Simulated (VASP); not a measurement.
BaCd4Pt2:

```xyz
14
Lattice="8.3719 0.0000 0.0000 0.0000 8.3719 0.0000 0.0000 0.0000 4.4624" Properties=species:S:1:pos:R:3 pbc="T T T"
Ba    0.0000    0.0000    0.0000
Ba    4.1860    4.1860    2.2312
Cd    7.0616    3.4300    0.0000
Cd    0.7560    2.8757    2.2312
Cd    1.3103    4.9419    0.0000
Cd    7.6159    5.4962    2.2312
Cd    2.8757    0.7560    2.2312
Cd    4.9419    1.3103    0.0000
Cd    5.4962    7.6159    2.2312
Cd    3.4300    7.0616    0.0000
Pt    2.3242    2.3242    0.0000
Pt    1.8617    6.5102    2.2312
Pt    6.0477    6.0477    0.0000
Pt    6.5102    1.8617    2.2312
```

| Property | Result |
| --- | --- |
| Program | VASP 6.6.1 |
| Task | relaxation of cell and atoms |
| Functional | r2SCAN |
| Potentials or basis | VASP PAW PBE potentials, release 64 (Ba_sv, Cd, Pt) |
| Cutoff | 600 eV |
| k mesh | 4 × 4 × 7 |
| Occupations | fermi-dirac, width 0.1 eV |
| Spin | no spin polarisation |

At the start: pressure 2.0 GPa; volume 22.34 Å³/atom.

Question: Where does the relaxation end?

Answer: Over 8 steps the energy falls by 3.6 meV/atom and the volume is 22.90 Å³/atom (+2.5 %); space group P4_2/mnm (No. 136, to 0.1 Å) before and after.

Step by step:
| step | energy change (eV) | largest force (eV/Å) | pressure (GPa) | volume (Å³) |
| --- | --- | --- | --- | --- |
| 1 | 0.0000 | 0.0831 | 1.97 | 312.76 |
| 2 | -0.0224 | 0.0684 | -1.30 | 325.38 |
| 3 | -0.0445 | 0.0537 | -0.01 | 320.04 |
| 4 | -0.0458 | 0.0460 | -0.01 | 320.07 |
| 5 | -0.0487 | 0.0243 | 0.00 | 320.16 |
| 6 | -0.0496 | 0.0220 | 0.03 | 320.33 |
| 7 | -0.0500 | 0.0097 | 0.02 | 320.27 |
| 8 | -0.0503 | 0.0032 | -0.04 | 320.59 |

Final structure:
```
Ba Cd Pt
1.0
     8.46015    0.00000    0.00000
     0.00000    8.46015    0.00000
     0.00000    0.00000    4.47907
Ba Cd Pt
2 8 4
Direct
  0.00000 0.00000 0.00000
  0.50000 0.50000 0.50000
  0.84179 0.41086 0.00000
  0.08914 0.34179 0.50000
  0.15821 0.58914 0.00000
  0.91086 0.65821 0.50000
  0.34179 0.08914 0.50000
  0.58914 0.15821 0.00000
  0.65821 0.91086 0.50000
  0.41086 0.84179 0.00000
  0.27945 0.27945 0.00000
  0.22055 0.77945 0.50000
  0.72055 0.72055 0.00000
  0.77945 0.22055 0.50000
```

Caveat: the PAW data sets were made with another functional, which shifts forces and pressure a little.

Time and hardware: the r2SCAN cell relaxation behind this (14 atoms in its input) took 35 min on one NVIDIA H100 GPU, with one MPI rank of AMD EPYC 7R13 (Zen 3). Command: `mpirun -np 1 vasp_std > vasp.out`. The host and GPU were shared with other jobs, which can slow a run.
